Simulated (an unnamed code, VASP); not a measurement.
## PbS in VASP and in the unnamed code

```
Pb S
1.0
     2.90924   -2.90924   -0.00001
     2.90924    2.90924   -0.00001
    -2.04660    0.00000   21.74687
Pb S
2 2
Direct
  0.73608 0.71581 0.93160
  0.28419 0.26392 0.06840
  0.24110 0.22077 0.94580
  0.77923 0.75890 0.05420
```

Change from the starting cell: hydrostatic strain -1.9%.

Alike in both runs: task single point; functional r2SCAN; k mesh 6 × 6 × 2; no spin polarisation.

```csv
,VASP,unnamed code
version,VASP 6.6.1,unnamed code
potentials or method,"VASP PAW PBE potentials, release 64 (Pb_d, S)","plane waves, PAW"
plane-wave cutoff (eV),550,500
occupations,"gaussian, width 0.01 eV",fixed
valence electrons in the cell,40,40
```

|  | VASP | unnamed code | unnamed code less VASP |
| --- | --- | --- | --- |
| gap on the k mesh at the Fermi level (eV) | 1.96 | 1.96 | 0.000 |
| rms of the force components (eV/Å) | 0.022 | 0.018 | -0.0041 |

VASP's potentials were made for PBE, not for r2SCAN. Atom by atom the forces differ by 0.005 eV/Å (rms over components).

Neither program's run includes spin-orbit coupling.

Cost of the runs:

- unnamed code: 14 s of wall time on 4 threads of an Arm Neoverse V2, started by `dft run input.yaml --threads 4 --pin off --max-ram 4608MiB --backend cpu --events-out ev --progress --plain --runs-dir out`.

Each time is that of a single run on a host shared with other jobs, which can slow it. A time includes anything else that the run computed. The unnamed code was a development build.
